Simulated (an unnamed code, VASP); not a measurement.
**Two plane-wave programs on Ca2S3**

```
Ca S
1.0
     4.42707    0.00000    0.00000
    -2.21353    3.83395    0.00000
     0.00000    0.00000    6.88780
Ca S
2 3
Direct
  0.33333 0.66667 0.24500
  0.66667 0.33333 0.75500
  0.00000 0.00000 0.00000
  0.33333 0.66667 0.64500
  0.66667 0.33333 0.35500
```

Alike in both runs: task relaxation of cell and atoms; functional PBE; k mesh 6 × 6 × 4; occupations gaussian, width 0.1 eV; no spin polarisation.

```csv
,VASP,unnamed code
version,VASP 6.6.1,unnamed code
potentials or method,"VASP PAW PBE potentials, release 64 (Ca_sv, S)","scalar-relativistic, plane waves, PAW"
plane-wave cutoff (eV),600,420
valence electrons in the cell,38,38
```

|  | VASP | unnamed code | unnamed code less VASP |
| --- | --- | --- | --- |
| gap on the k mesh at the Fermi level, each at its own relaxed structure (eV) | none | none | - |
| relaxed volume (Å³/atom) | 23.92 | 23.81 | -0.104 |
| relaxed length of the cell vector where the two differ most in proportion (Å) | 4.906 | 4.898 | -0.0075 |

A gap of «none» marks a metal or a gap that the smearing closes.

Run times:

|  | VASP | unnamed code |
| --- | --- | --- |
| wall time | not given | 25 s |
| run on | 1 core | 1 thread |
| processor | virtual AMD Turin | Intel Xeon 6975P-C (Granite Rapids) |
| launch command | `mpirun -np 1 vasp_std > vasp.out` | `dft run input.yaml --threads 1 --pin off --max-ram 2560MiB --backend cpu --events-out ev --progress --plain --runs-dir out` |

Each time is that of a single run on a shared host, so it is rough. The unnamed code's time covers its whole relaxation, of 11 steps. The unnamed code was a development build.
